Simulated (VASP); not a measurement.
# Sb (Im-3m) in VASP: relaxation of cell and atoms with RPBE

Aim: the relaxation of cell and atoms of Sb with RPBE.

Program: VASP 6.6.1. These are calculated values, not measurements. Logs are shortened: lines on timing, memory, paths and dates and some standing lists are left out, and cuts for length are marked.

## (1) The cell of the first run

The structure is cubic, space group Im-3m (No. 229). The conventional cell has a = 3.788 Å, b = 3.788 Å, c = 3.788 Å, α = 90.00°, β = 90.00°, γ = 90.00°. Within 4.3 Å of Sb (site symmetry m-3m) lie 14 Sb at 3.28 to 3.79 Å.

This isn't the form of Sb at room conditions, which is rhombohedral.

## (2) Relaxation of cell and atoms, RPBE

The input, INCAR:

```
SYSTEM = Sb
ALGO = Normal
EDIFF = 1E-7
EDIFFG = -0.01
ENCUT = 500
GGA = RP
GGA_COMPAT = .FALSE.
IBRION = 2
ISIF = 3
ISMEAR = -1
LASPH = .TRUE.
LCHARG = .FALSE.
LREAL = .FALSE.
LWAVE = .FALSE.
NELM = 120
NELMIN = 4
NSW = 80
PREC = Accurate
SIGMA = 0.1
```

The input, KPOINTS:

```
k-points
0
G
  12 12 12
  0 0 0
```

The input, POSCAR:

```
Sb
1.0
   -1.8941349331      1.8941349331      1.8941349331
    1.8941349331     -1.8941349331      1.8941349331
    1.8941349331      1.8941349331     -1.8941349331
Sb
1
Direct
    0.0000000000      0.0000000000      0.0000000000
```

Potentials or basis: VASP PAW PBE potentials, release 64 (Sb).

Started as:

```sh
> cat potpaw_PBE.64/Sb/POTCAR > POTCAR
> mpirun -np 1 vasp_std > vasp.out
```

OUTCAR:

```text
SYSTEM = Sb
   EDIFF = 1E-7
   EDIFFG = -0.01
   ENCUT = 500
   GGA = RP
   IBRION = 2
   ISIF = 3
   ISMEAR = -1
   LASPH = .TRUE.
   LREAL = .FALSE.
   NELM = 120
   NELMIN = 4
   NSW = 80
   PREC = Accurate

 ion  position               nearest neighbor table
   1  0.000  0.000  0.000-

  LATTYP: Found a body centered cubic cell.
 ALAT       =     3.7882698662

  Lattice vectors:

 A1 = (  -1.8941349331,   1.8941349331,   1.8941349331)
 A2 = (   1.8941349331,  -1.8941349331,   1.8941349331)
 A3 = (   1.8941349331,   1.8941349331,  -1.8941349331)

Analysis of symmetry for initial positions (statically):
=====================================================================
 Subroutine PRICEL returns:
 Original cell was already a primitive cell.

 Routine SETGRP: Setting up the symmetry group for a
 body centered cubic supercell.

 Subroutine GETGRP returns: Found 48 space group operations
 (whereof 48 operations were pure point group operations)
 out of a pool of 48 trial point group operations.

The static configuration has the point symmetry O_h .

Analysis of symmetry for dynamics (positions and initial velocities):
=====================================================================
 Subroutine PRICEL returns:
 Original cell was already a primitive cell.

 Routine SETGRP: Setting up the symmetry group for a
 body centered cubic supercell.

 Subroutine GETGRP returns: Found 48 space group operations
 (whereof 48 operations were pure point group operations)
 out of a pool of 48 trial point group operations.

The dynamic configuration has the point symmetry O_h .

 Subroutine INISYM returns: Found 48 space group operations
 (whereof 48 operations are pure point group operations),
 and found     1 'primitive' translations

----------------------------------------------------------------------------------------

                                     Primitive cell

  volume of cell :      27.1827

  direct lattice vectors                    reciprocal lattice vectors
    -1.894134933  1.894134933  1.894134933     0.000000000  0.263972746  0.263972746
     1.894134933 -1.894134933  1.894134933     0.263972746  0.000000000  0.263972746
     1.894134933  1.894134933 -1.894134933     0.263972746  0.263972746  0.000000000

  length of vectors
[... 88 lines left out ...]
   POTIM  = 0.5000    time-step for ionic-motion
   TEBEG  =    0.0;   TEEND  =   0.0 temperature during run
   PSTRESS=    0.0 pullay stress
   NELECT =       5.0000    total number of electrons
   NUPDOWN=      -1.0000    fix difference up-down
   EMIN   =  10.00;   EMAX   =-10.00  energy-range for DOS
   EFERMI =   0.00;   METHOD = LEGACY
   ISMEAR =    -1;   SIGMA  =   0.10  broadening in eV -4-tet -1-fermi 0-gaus
   EFERMI_NEDOS =   21; number of points for ismear=-14 and -15
   IALGO  =     38    algorithm
   IMIX   =      4    mixing-type and parameters
     AMIX     =   0.40;   BMIX     =  1.00
     AMIX_MAG =   1.60;   BMIX_MAG =  1.00
  volume/ion in A,a.u.               =      27.18       183.44
  Fermi-wavevector in a.u.,A,eV,Ry     =   0.931038  1.759406 11.793954  0.866831
  Thomas-Fermi vector in A             =   2.057489
   LORBIT       =      0    0 simple, 1 ext, 2 COOP (PROOUT), +10 PAW based schemes
   GGA     = RP    functional components
   LHFCALC =     F    Hartree Fock is set to
   AEXX    =    0.0000 exact exchange contribution
   IVDW    =     0    specifies the selected vdW correction
   LEPSILON=     F    determine dielectric tensor
   LRPA    =     F    only Hartree local field effects (RPA)
 conjugate gradient relaxation of ions
 non-spin polarized calculation
  energy-cutoff  :      500.00
  volume of cell :       27.18
 maximum number of plane-waves:       712
   NGX = 11   NGY = 11   NGZ = 11

--------------------------------------- Ionic step        1  -------------------------------------------

 number of electron       5.0000000 magnetization

 Free energy of the ion-electron system (eV)
  ---------------------------------------------------
  ext. energy  EPLUGINS =         0.00000000
  ---------------------------------------------------
  free energy    TOTEN  =        -3.54092052 eV

  energy without entropy =       -3.52348485  energy(sigma->0) =       -3.53220269

------------------------ aborting loop because EDIFF is reached ----------------------------------------

  FORCE on cell =-STRESS in cart. coord.  units (eV):
  Direction    XX          YY          ZZ          XY          YZ          ZX
  --------------------------------------------------------------------------------------
  -------------------------------------------------------------------------------------
  Total        0.2167007      0.2167007      0.2167007      0.0000000     -0.0000000      0.0000000
  in kB       12.7725689     12.7725689     12.7725689      0.0000000     -0.0000000      0.0000000
  external PRESSURE =      12.7725689 kB  Pullay stress =       0.0000000 kB
[... 57 lines left out ...]
--------------------------------------- Ionic step        3  -------------------------------------------

 number of electron       5.0000001 magnetization

 Free energy of the ion-electron system (eV)
  ---------------------------------------------------
  ext. energy  EPLUGINS =         0.00000000
  ---------------------------------------------------
  free energy    TOTEN  =        -3.54318692 eV

  energy without entropy =       -3.52596848  energy(sigma->0) =       -3.53457770

 E-fermi :   8.1700     XC(G=0): -10.0550

 val. band max:        8.1696513903   @ k =  -0.4167   0.5000   0.0833
 cond. band min:       8.2878949824   @ k =   0.4167   0.0833   0.0833
 fundamental gap:      0.1182435921
 Fermi energy:         8.1699992938

 k-point     1 :       0.0000    0.0000    0.0000
  band No.  band energies     occupation
      1      -4.4400      2.00000
      2      13.4390      0.00000
      3      13.4390      0.00000
      4      13.4390      0.00000
      5      18.5436      0.00000
      6      18.5436      0.00000
[... 199 lines left out ...]
 k-point    24 :       0.4167    0.0833    0.0833
  band No.  band energies     occupation
      1      -0.3899      2.00000
      2       3.0627      2.00000
      3       8.2879      0.47048
      4       9.9802      0.00000
      5      16.5111      0.00000
      6      17.1189      0.00000

 [... further k-points ...]

------------------------ aborting loop because EDIFF is reached ----------------------------------------

  FORCE on cell =-STRESS in cart. coord.  units (eV):
  Direction    XX          YY          ZZ          XY          YZ          ZX
  --------------------------------------------------------------------------------------
  -------------------------------------------------------------------------------------
  Total        0.0011178      0.0011178      0.0011178      0.0000000     -0.0000000     -0.0000000
  in kB        0.0645061      0.0645061      0.0645061      0.0000000     -0.0000000     -0.0000000
  external PRESSURE =       0.0645061 kB  Pullay stress =       0.0000000 kB
[... 16 lines left out ...]
  FREE ENERGIE OF THE ION-ELECTRON SYSTEM (eV)
  ---------------------------------------------------
  free  energy   TOTEN  =        -3.5431869215 eV

  energy  without entropy=       -3.5259684783  energy(sigma->0) =       -3.53457770

 reached required accuracy - stopping structural energy minimisation
```

OSZICAR:

```text
N       E                     dE             d eps       ncg     rms          rms(c)
DAV:   1     0.759113467625E+01    0.75911E+01   -0.15936E+03   876   0.528E+02
DAV:   2    -0.338256160006E+01   -0.10974E+02   -0.10454E+02  1224   0.714E+01
DAV:   3    -0.354266401828E+01   -0.16010E+00   -0.15780E+00  1014   0.938E+00
[... 23 lines left out ...]
DAV:   3    -0.354318931925E+01    0.20030E-03   -0.38670E-04   876   0.114E-01    0.205E-02
DAV:   4    -0.354318880650E+01    0.51275E-06   -0.22200E-06  1032   0.159E-02    0.172E-02
DAV:   5    -0.354318663791E+01    0.21686E-05   -0.24707E-07   888   0.455E-03    0.428E-03
DAV:   6    -0.354318686972E+01   -0.23181E-06   -0.12527E-08   456   0.945E-04    0.110E-03
DAV:   7    -0.354318692146E+01   -0.51733E-07   -0.47384E-10   438   0.244E-04
   3 F= -.35431869E+01 E0= -.35345777E+01  d E =-.226640E-02
```

CONTCAR:

```text
Sb
   1.00000000000000
    -1.9075363906825897    1.9075363906825897    1.9075363906825897
     1.9075363906825897   -1.9075363906825897    1.9075363906825897
     1.9075363906825897    1.9075363906825897   -1.9075363906825897
  Sb
     1
Direct
     0.0000000000000000    0.0000000000000000    0.0000000000000000

  0.00000000E+00  0.00000000E+00  0.00000000E+00
```

Wall time 14 s (1 thread of Intel Xeon 8481C, shared host); peak memory 0.15 GiB.

Results:

| Property | Result |
| --- | --- |
| Free energy | -3.5432 eV |
| Relaxed volume | 27.76 Å³/atom |
| Relaxed cell | a = 3.304 Å, b = 3.304 Å, c = 3.304 Å, α = 109.47°, β = 109.47°, γ = 109.47° |
| Space group after relaxing (to 0.1 Å) | Im-3m (No. 229) |
| Energy gained by relaxing | 2.3 meV/atom |
| Ionic steps | 3 |
| Pressure after relaxing | 0.0 GPa |
| Band gap on the k mesh | zero (an odd number of electrons rules out a gap without spin polarisation) |

Step by step:
```
step  energy change (eV)  largest force (eV/Å)  pressure (GPa)  volume (Å³)
   1              0.0000                0.0000            1.28        27.18
   2             -0.0018                0.0000           -0.56        28.04
   3             -0.0023                0.0000            0.01        27.76
```

Final structure:
```yaml
crystal:
  lattice:
    - [-1.90754, 1.90754, 1.90754]
    - [1.90754, -1.90754, 1.90754]
    - [1.90754, 1.90754, -1.90754]
  atoms:
    - { symbol: Sb, position: [0.00000, 0.00000, 0.00000] }
```

Levels at points of the mesh, in eV from the Fermi level:
| k point | band 1 | band 2 | band 3 | band 4 | band 5 |
| --- | --- | --- | --- | --- | --- |
| (0.00, 0.00, 0.00) | -12.61 | 5.27 | 5.27 | 5.27 | 10.37 |
| (0.50, 0.00, 0.00) | -8.75 | -5.42 | 1.62 | 3.64 | 6.28 |
| (0.50, 0.50, 0.50) | -5.70 | -1.94 | -1.94 | -1.94 | 2.99 |

Caveat: the PAW data sets were made with another functional, which shifts forces and pressure a little; spin-orbit coupling is left out, which moves the levels of the heavy elements; an odd number of electrons without spin polarisation forces a metal; a magnetic or distorted state may lie lower.

The gap in the log of VASP goes by the Fermi energy; the results here count the filled bands.